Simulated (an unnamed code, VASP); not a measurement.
**Bi2Se3: VASP beside the unnamed code**

Contents of INCAR:

```
  ALGO = Normal
  EDIFF = 1E-7
  ENCUT = 520
  GGA = PE
  ISIF = 2
  ISMEAR = 0
  IVDW = 12
  LASPH = True
  LCHARG = False
  LREAL = False
  LWAVE = False
  NBANDS = 32
  NELM = 100
  PREC = Accurate
  SIGMA = 0.01
```

KPOINTS

```
k-points
0
Gamma
  5 5 5
```

Contents of POSCAR:

```
Bi2Se3
1.0
    2.1383682592      1.2345874873      9.8534577920
   -2.1383682592      1.2345874873      9.8534577920
    0.0000000000     -2.4691749850      9.8534577920
Bi Se
2 3
Direct
    0.4008000000      0.4008000000      0.4008000000
    0.5992000000      0.5992000000      0.5992000000
    0.0000000000      0.0000000000      0.0000000000
    0.2117000000      0.2117000000      0.2117000000
    0.7883000000      0.7883000000      0.7883000000
```

Input for the unnamed code:

```yaml
crystal:
  lattice:
    - [2.1383682591678648, 1.2345874873460307, 9.85345779196191]
    - [-2.1383682591678648, 1.2345874873460307, 9.85345779196191]
    - [0.0, -2.4691749850148628, 9.85345779196191]
  atoms:
    - { symbol: Bi, position: [0.4008, 0.4008, 0.4008] }
    - { symbol: Bi, position: [0.5992, 0.5992, 0.5992] }
    - { symbol: Se, position: [0.0, 0.0, 0.0] }
    - { symbol: Se, position: [0.2117, 0.2117, 0.2117] }
    - { symbol: Se, position: [0.7883, 0.7883, 0.7883] }
kpoints:
  mp_grid:
    grid: [5, 5, 5]
hamiltonian:
  xc: pbe
  dispersion: d3bj
  pseudopotentials:
    kind: nc
scf:
  convergence:
    dr2_threshold: 1.0e-06
  occupations:
    method: fixed
  eigensolver:
    kind: auto
    full_accuracy: true
output:
  stress: true
```

Alike in both runs: task single point; functional PBE; dispersion D3(BJ); k mesh 5 × 5 × 5; no spin polarisation.

|  | VASP | unnamed code |
| --- | --- | --- |
| version | VASP 6.6.1 | unnamed code |
| potentials or method | VASP PAW PBE potentials, release 64 (Bi_d, Se), cutoff 520 eV | plane waves |
| occupations | gaussian, width 0.01 eV | fixed |
| valence electrons in the cell | 48 | 78 |

The unnamed code gave:

```
pressure (GPa)                                                : -4.7
traceless stress, the component that is largest in VASP (GPa) : 0.04
```

**Question.** Which values does VASP return?

**Answer.** Pressure (GPa): -4.7; traceless stress, the component that is largest in VASP (GPa): 0.06.

VASP's potentials hold 48 valence electrons a cell and the unnamed code's 78, so a difference there can come from the potentials and not from the codes. The unnamed code's warnings: stress scf threshold loose.

Spin-orbit coupling is off throughout.
